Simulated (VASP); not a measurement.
A run of VASP 6.6.1 is set up as follows.

INCAR

```
PREC = Accurate
ENCUT = 600
EDIFF = 1E-6
ISMEAR = 0
SIGMA = 0.01
LREAL = F
LASPH = T
NELM = 120
ALGO = Normal
ISIF = 2
LWAVE = F
LCHARG = T
GGA = PE
LELF = T
LVHAR = T
NBANDS = 11
GGA_COMPAT = F
```

The input KPOINTS:

```
Automatic mesh
0
Gamma
  6 6 6
```

File POSCAR:

```
MgO
1.0
    0.0000000000      2.1021680256      2.1021680256
    2.1021680256      0.0000000000      2.1021680256
    2.1021680256      2.1021680256      0.0000000000
Mg O
1 1
Direct
    0.0000000000      0.0000000000      0.0000000000
    0.5000000000      0.5000000000      0.5000000000
```

Potentials or basis: VASP PAW PBE potentials, release 64 (Mg, O).

Run with:

```sh
$ cat potpaw_PBE.64/Mg/POTCAR potpaw_PBE.64/O/POTCAR > POTCAR
$ mpirun -np 1 vasp_std > vasp.out
```

(1) Predict the pressure.

(2) What does it give for the band gap on the k mesh?

## Answers

(1) 4.6 GPa.

(2) 4.78 eV, direct.

Caveat: the k points lie up to 0.43 Å⁻¹ apart.

Timing: the PBE single point behind this (2 atoms in its input) needed 8.8 s of wall time on one MPI rank of Intel Xeon 8259CL. The host was shared with other jobs.
